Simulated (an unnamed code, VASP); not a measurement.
HPt6: VASP beside the unnamed code

The input INCAR:

```
SYSTEM = HPt6
ALGO = Normal
DIPOL = 0.5 0.5 0.304
EDIFF = 1E-7
ENCUT = 520
GGA = PE
IDIPOL = 3
ISIF = 2
ISMEAR = 0
LASPH = .TRUE.
LCHARG = .FALSE.
LDIPOL = .TRUE.
LREAL = .FALSE.
LWAVE = .FALSE.
NBANDS = 74
NELM = 80
PREC = Accurate
SIGMA = 0.1
```

File KPOINTS:

```
k-points
0
G
  6 6 1
  0 0 0
```

The input POSCAR:

```
HPt6
1.0
    5.6145835605      0.0000000000      0.0000000000
   -2.8072917802      4.8623719950      0.0000000000
    0.0000000000      0.0000000000     22.6197373747
Pt H
12 2
Direct
    0.3333333333      0.1666666667      0.1768367127
    0.3333333333      0.6666666667      0.1768367127
    0.8333333333      0.1666666667      0.1768367127
    0.8333333333      0.6666666667      0.1768367127
    0.1666666667      0.3333333333      0.2789580515
    0.1666666667      0.8333333333      0.2789580515
    0.6666666667      0.3333333333      0.2789580515
    0.6666666667      0.8333333333      0.2789580515
    0.0000000000      0.0000000000      0.3810715055
    0.0000000000      0.5000000000      0.3810715055
    0.5000000000      0.0000000000      0.3810715055
    0.5000000000      0.5000000000      0.3810715055
    0.1549332300      0.3098664600      0.4575533837
    0.3450667700      0.6901335400      0.4575533837
```

Input for the unnamed code:

```yaml
crystal:
  lattice:
    - [5.6145835605, 0.0, 0.0]
    - [-2.8072917802, 4.862371995, 0.0]
    - [0.0, 0.0, 22.6197373747]
  atoms:
    - { symbol: Pt, position: [0.3333333333, 0.1666666667, 0.1768367127] }
    - { symbol: Pt, position: [0.3333333333, 0.6666666667, 0.1768367127] }
    - { symbol: Pt, position: [0.8333333333, 0.1666666667, 0.1768367127] }
    - { symbol: Pt, position: [0.8333333333, 0.6666666667, 0.1768367127] }
    - { symbol: Pt, position: [0.1666666667, 0.3333333333, 0.2789580515] }
    - { symbol: Pt, position: [0.1666666667, 0.8333333333, 0.2789580515] }
    - { symbol: Pt, position: [0.6666666667, 0.3333333333, 0.2789580515] }
    - { symbol: Pt, position: [0.6666666667, 0.8333333333, 0.2789580515] }
    - { symbol: Pt, position: [0.0, 0.0, 0.3810715055] }
    - { symbol: Pt, position: [0.0, 0.5, 0.3810715055] }
    - { symbol: Pt, position: [0.5, 0.0, 0.3810715055] }
    - { symbol: Pt, position: [0.5, 0.5, 0.3810715055] }
    - { symbol: H, position: [0.15493323, 0.30986646, 0.4575533837] }
    - { symbol: H, position: [0.34506677, 0.69013354, 0.4575533837] }
basis:
  ecutwfc: 420
kpoints:
  mp_grid: { grid: [6, 6, 1] }
hamiltonian:
  xc: pbe
scf:
  occupations: { method: gaussian, width: 0.1 }
output:
  forces: true
  eigenvalues: true
efield:
  axis: 3
  dipole_correction: true
  ramp_width: 0.04
```

Alike in both runs: task single point; functional PBE; k mesh 6 × 6 × 1; occupations gaussian, width 0.1 eV; no spin polarisation.

|  | VASP | unnamed code |
| --- | --- | --- |
| version | VASP 6.6.1 | unnamed code |
| potentials or method | VASP PAW PBE potentials, release 64 (Pt, H) | scalar-relativistic, plane waves, PAW |
| plane-wave cutoff (eV) | 520 | 420 |
| valence electrons in the cell | 122 | 218 |

The unnamed code gave:

- gap on the k mesh at the Fermi level (eV): none
- rms of the force components (eV/Å): 0.532

Which values does VASP return?

gap on the k mesh at the Fermi level (eV): none; rms of the force components (eV/Å): 0.528.

Atom by atom the forces differ by 0.009 eV/Å (rms over components). A gap of «none» marks a metal or a gap that the smearing closes. The functional is the same, so the differences come from potentials, cutoffs and numerics. VASP's potentials hold 122 valence electrons a cell and the unnamed code's 218, so a difference there can come from the potentials and not from the codes.

Neither program's run includes spin-orbit coupling.

Cost of the runs:

|  | VASP | unnamed code |
| --- | --- | --- |
| wall time | not given | 29 s |
| run on | 1 core | 4 threads |
| processor | AMD EPYC 7R13 (Zen 3) | Arm Neoverse V1 |
| launch command | `mpirun -np 1 vasp_std > vasp.out` | `dft run input.yaml --threads 4 --pin off --max-ram 12288MiB --backend cpu --events-out ev --progress --plain --runs-dir out` |

Each time is that of a single run on a host shared with other jobs, which can slow it. A run may also have computed things that aren't shown. The unnamed code was a development build.
